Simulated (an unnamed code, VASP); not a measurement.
## SnP4: VASP beside the unnamed code

```
Sn P
1.0
     4.96154    0.00000    0.00000
     0.00000    4.96154    0.00000
     0.00000    0.00000    4.96154
Sn P
1 4
Cartesian
  2.4808 2.4808 2.4808
  0.0000 2.4808 2.4808
  2.4808 0.0000 2.4808
  2.4808 2.4808 0.0000
  0.0000 0.0000 0.0000
```

Alike in both runs: functional PBE; k mesh 4 × 4 × 4; occupations gaussian, width 0.1 eV; no spin polarisation.

The unnamed code relaxed the structure, and its values are those at the end. VASP's run is a single point on that final structure, the one shown.

|  | VASP | unnamed code |
| --- | --- | --- |
| version | VASP 6.6.1 | unnamed code |
| potentials or method | VASP PAW PBE potentials, release 64 (Sn_d, P) | scalar-relativistic, plane waves, PAW |
| plane-wave cutoff (eV) | 520 | 420 |
| valence electrons in the cell | 34 | 34 |

The unnamed code gave:

- gap on the k mesh at the Fermi level (eV): none
- pressure (GPa): 0.2

Which values does VASP return?

gap on the k mesh at the Fermi level (eV): none; pressure (GPa): 0.1.

A gap of «none» marks a metal or a gap that the smearing closes.

Cost of the runs:

|  | VASP | unnamed code |
| --- | --- | --- |
| wall time | not given | 20 s |
| run on | 1 core | 1 thread |
| processor | Intel Xeon 6975P-C (Granite Rapids) | Intel Xeon at 2.5 GHz (Skylake/Cascade Lake) |
| launch command | `mpirun -np 1 vasp_std > vasp.out` | `dft run input.yaml --threads 1 --pin off --max-ram 2560MiB --backend cpu --events-out ev --progress --plain --runs-dir out` |

Each time is that of a single run on a shared host, so it is rough. The unnamed code's time covers its whole relaxation, of 4 steps. The unnamed code was a development build.
